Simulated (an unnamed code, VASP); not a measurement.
**One calculation of Si, two programs**

```
CELL_PARAMETERS angstrom
1.29108 -2.41045 0.00000
1.29108 2.41045 0.00000
0.00000 0.00000 3.76426
ATOMIC_POSITIONS crystal
Si 0.00000 0.00000 0.00000
```

Alike in both runs: task relaxation of cell and atoms; functional PBE; k mesh 8 × 8 × 4; occupations gaussian, width 0.1 eV; no spin polarisation.

```csv
,VASP,unnamed code
version,VASP 6.6.1,unnamed code
potentials or method,"VASP PAW PBE potentials, release 64 (Si), cutoff 600 eV","scalar-relativistic, plane waves, PAW"
valence electrons in the cell,4,4
```

|  | VASP | unnamed code | unnamed code less VASP |
| --- | --- | --- | --- |
| gap on the k mesh at the Fermi level, each at its own relaxed structure (eV) | none | none | - |
| relaxed volume (Å³/atom) | 15.84 | 15.89 | +0.050 |
| relaxed cell length with the largest relative difference (Å) | 2.399 | 2.365 | -0.0344 |

A gap of «none» marks a metal or a gap that the smearing closes.

The k mesh is coarse, so the values compare programs but aren't converged. Noted on VASP's run: the volume moved by over 15 %.
